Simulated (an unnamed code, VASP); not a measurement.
Be2Os: VASP beside the unnamed code

File INCAR:

```
SYSTEM = Be2Os
PREC     = Accurate       ! precision mode
ENCUT    = 600            ! plane-wave cutoff, eV
EDIFF    = 1E-6           ! SCF threshold, eV
ISMEAR   = 0              ! smearing method
SIGMA    = 0.1            ! smearing width, eV
LREAL    = .False.        ! projectors in reciprocal space
LASPH    = .True.         ! aspherical terms in the spheres
NELM     = 60             ! most SCF steps
ALGO     = Normal         ! electronic algorithm
ISIF     = 3              ! what is computed and relaxed
LWAVE    = .False.        ! write WAVECAR
LCHARG   = .False.        ! write CHGCAR
GGA      = PE             ! functional
IBRION   = 2              ! ionic algorithm
NSW      = 90             ! ionic steps
EDIFFG   = -0.04          ! ionic threshold
```

File KPOINTS:

```
regular mesh
0
Gamma
  4 4 6
  0 0 0
```

The input POSCAR:

```
Be2Os
1.0
    4.4222299240      0.0000000000      0.0000000000
    0.0000000000      4.5568811556      0.0000000000
    0.0000000000      0.0000000000      2.9765009104
Be Os
4 2
Direct
    0.2250000000      0.8250000000      0.5000000000
    0.7250000000      0.6750000000      0.0000000000
    0.7750000000      0.1750000000      0.5000000000
    0.2750000000      0.3250000000      0.0000000000
    0.5000000000      0.5000000000      0.5000000000
    0.0000000000      0.0000000000      0.0000000000
```

Input for the unnamed code:

```yaml
crystal:
  lattice:
    - [4.422229924, 0.0, 0.0]
    - [0.0, 4.5568811556, 0.0]
    - [0.0, 0.0, 2.9765009104]
  atoms:
    - { symbol: Be, position: [0.225, 0.825, 0.5] }
    - { symbol: Be, position: [0.725, 0.675, 0.0] }
    - { symbol: Be, position: [0.775, 0.175, 0.5] }
    - { symbol: Be, position: [0.275, 0.325, 0.0] }
    - { symbol: Os, position: [0.5, 0.5, 0.5] }
    - { symbol: Os, position: [0.0, 0.0, 0.0] }
basis:
  ecutwfc: 420
kpoints:
  mp_grid: { grid: [4, 4, 6] }
hamiltonian:
  xc: pbe
scf:
  occupations: { method: gaussian, width: 0.1 }
  lower_state_search: "off"
output:
  forces: true
  stress: true
  eigenvalues: true
relax:
  adjacent_minimum: "off"
  f_tol: 0.04
  max_steps: 70
  cell: { stress_tol: 0.4 }
```

Alike in both runs: task relaxation of cell and atoms; functional PBE; k mesh 4 × 4 × 6; occupations gaussian, width 0.1 eV; no spin polarisation.

```csv
,VASP,unnamed code
version,VASP 6.6.1,unnamed code
potentials or method,"VASP PAW PBE potentials, release 64 (Be, Os), cutoff 600 eV","scalar-relativistic, plane waves, PAW"
valence electrons in the cell,24,40
```

```tsv
	VASP	unnamed code	unnamed code less VASP
gap on the k mesh at the Fermi level, each at its own relaxed structure (eV)	none	none	-
relaxed volume (Å³/atom)	14.71	11.22	-3.490
relaxed length of the cell vector where the two differ most in proportion (Å)	6.056	3.971	-2.0852
```

A gap of «none» marks a metal or a gap that the smearing closes. One of these differences is far larger than is usual between the two programs; its cause wasn't traced. VASP's potentials hold 24 valence electrons a cell and the unnamed code's 40, so a difference there can come from the potentials and not from the codes.

Spin-orbit coupling is off throughout. Noted on VASP's run: the volume moved by over 15 %.

How long it took:

|  | VASP | unnamed code |
| --- | --- | --- |
| wall time | not given | 96 s |
| run on | 1 core | 1 thread |
| processor | virtual AMD Turin | Arm Neoverse V1 |
| launch command | `mpirun -np 1 vasp_std > vasp.out` | `dft run input.yaml --threads 1 --pin off --max-ram 2560MiB --backend cpu --events-out ev --progress --plain --runs-dir out` |

Each time is that of a single run on a host shared with other jobs, which can slow it. The unnamed code's time covers its whole relaxation, of 27 steps. The unnamed code was a development build. These times show the scale of the cost.
